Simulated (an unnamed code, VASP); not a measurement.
## SiBr5 in VASP and in the unnamed code

```
CELL_PARAMETERS angstrom
0.00000 5.51885 5.51885
5.51885 0.00000 5.51885
5.51885 5.51885 0.00000
ATOMIC_POSITIONS crystal
Si 0.25000 0.25000 0.25000
Br 0.75000 0.75000 0.75000
Br 0.13439 0.59683 0.13439
Br 0.13439 0.13439 0.13439
Br 0.59683 0.13439 0.13439
Br 0.13439 0.13439 0.59683
```

Alike in both runs: task relaxation of cell and atoms; functional PBE; k mesh 6 × 6 × 6; occupations gaussian, width 0.1 eV; no spin polarisation.

|  | VASP | unnamed code |
| --- | --- | --- |
| version | VASP 6.6.1 | unnamed code |
| potentials or method | VASP PAW PBE potentials, release 64 (Si, Br) | scalar-relativistic, plane waves, PAW |
| plane-wave cutoff (eV) | 600 | 420 |
| valence electrons in the cell | 39 | 39 |

```tsv
	VASP	unnamed code	unnamed code less VASP
relaxed volume (Å³/atom)	56.03	56.03	0.000
relaxed length of the cell vector where the two differ most in proportion (Å)	7.805	7.805	0.0000
```

Noted on VASP's run: the relaxation stopped at its first step, so nothing moved.

How long it took:

- unnamed code: 65 s of wall time on 1 thread of an Intel Xeon at 2.5 GHz (Skylake/Cascade Lake), started by `dft run input.yaml --threads 1 --pin off --max-ram 2560MiB --backend cpu --events-out ev --progress --plain --runs-dir out`.

Each time is that of a single run on a host shared with other jobs, which can slow it. The unnamed code's time covers its whole relaxation, of 2 steps. The unnamed code was a development build. These times show the scale of the cost.
